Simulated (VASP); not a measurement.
A run of VASP 6.6.1 is set up as follows.

Contents of INCAR:

```
PREC     = Accurate       # precision mode
ENCUT    = 500            # plane-wave cutoff, eV
EDIFF    = 1E-6           # SCF threshold, eV
ISMEAR   = -1             # smearing method
SIGMA    = 0.15           # smearing width, eV
LREAL    = False          # projectors in reciprocal space
LASPH    = True           # aspherical terms in the spheres
NELM     = 120            # most SCF steps
ALGO     = Normal         # electronic algorithm
ISIF     = 2              # what is computed and relaxed
LWAVE    = False          # write WAVECAR
LCHARG   = False          # write CHGCAR
NBANDS   = 12             # bands
GGA_COMPAT= False
```

Contents of KPOINTS:

```
Automatic mesh
0
Gamma
  16 16 16
```

Contents of POSCAR:

```
Ta
1.0
   -1.6277893555      1.6277893555      1.6277893555
    1.6277893555     -1.6277893555      1.6277893555
    1.6277893555      1.6277893555     -1.6277893555
Ta
1
Direct
    0.0000000000      0.0000000000      0.0000000000
```

Potentials or basis: VASP PAW LDA potentials, release 64 (Ta_pv).

Run with:

```sh
$ cat potpaw_LDA.64/Ta_pv/POTCAR > POTCAR
$ mpirun -np 1 vasp_std > vasp.out
```

(1) What does it give for the pressure?

(2) Predict the band gap on the k mesh.

Results:

(1) 0.9 GPa.

(2) zero (an odd number of electrons rules out a gap without spin polarisation).

Caveat: spin-orbit coupling is left out, which moves the levels of the heavy elements.

Cost: the LDA single point behind this took 14 s of wall time on one MPI rank of Intel Xeon 8481C. The host was shared, so the time is rough.
